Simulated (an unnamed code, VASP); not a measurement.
## One calculation of SiO2, two programs

```
Si O
1.0
     4.18650    0.00000    0.00000
     0.00000    4.18650    0.00000
     0.00000    0.00000    2.66840
Si O
2 4
Cartesian
  0.0000 0.0000 0.0000
  2.0932 2.0932 1.3342
  1.2807 1.2807 0.0000
  0.8126 3.3739 1.3342
  2.9058 2.9058 0.0000
  3.3739 0.8126 1.3342
```

Alike in both runs: task single point; functional r2SCAN; k mesh 4 × 4 × 6; occupations gaussian, width 0.1 eV; no spin polarisation.

|  | VASP | unnamed code |
| --- | --- | --- |
| version | VASP 6.6.1 | unnamed code |
| potentials or method | VASP PAW PBE potentials, release 64 (Si, O) | scalar-relativistic, plane waves, PAW |
| plane-wave cutoff (eV) | 520 | 500 |
| valence electrons in the cell | 32 | 32 |

|  | VASP | unnamed code | unnamed code less VASP |
| --- | --- | --- | --- |
| gap on the k mesh at the Fermi level (eV) | 6.49 | 6.51 | +0.013 |
| least direct gap on the mesh (eV) | 6.49 | 6.51 | +0.013 |
| pressure (GPa) | 0.1 | -0.4 | -0.52 |
| traceless stress, the component that is largest in VASP (GPa) | 0.86 | 0.23 | -0.625 |
| rms of the force components (eV/Å) | 0.012 | 0.023 | +0.0112 |

VASP's potentials were made for PBE, not for r2SCAN. Atom by atom the forces differ by 0.011 eV/Å (rms over components). The functional is the same, so the differences come from potentials, cutoffs and numerics.

Run times:

|  | VASP | unnamed code |
| --- | --- | --- |
| wall time | not given | 5.3 s |
| run on | 1 core | 4 threads |
| processor | AMD EPYC 7R43 (Zen 3) | Intel Xeon Platinum 8259CL (Skylake/Cascade Lake) |
| launch command | `mpirun -np 1 vasp_std > vasp.out` | `dft run input.yaml --threads 4 --pin off --max-ram 12288MiB --backend cpu --events-out ev --progress --plain --runs-dir out` |

Each time is that of a single run on a shared host, so it is rough. A run may also have computed things that aren't shown. The unnamed code was a development build.
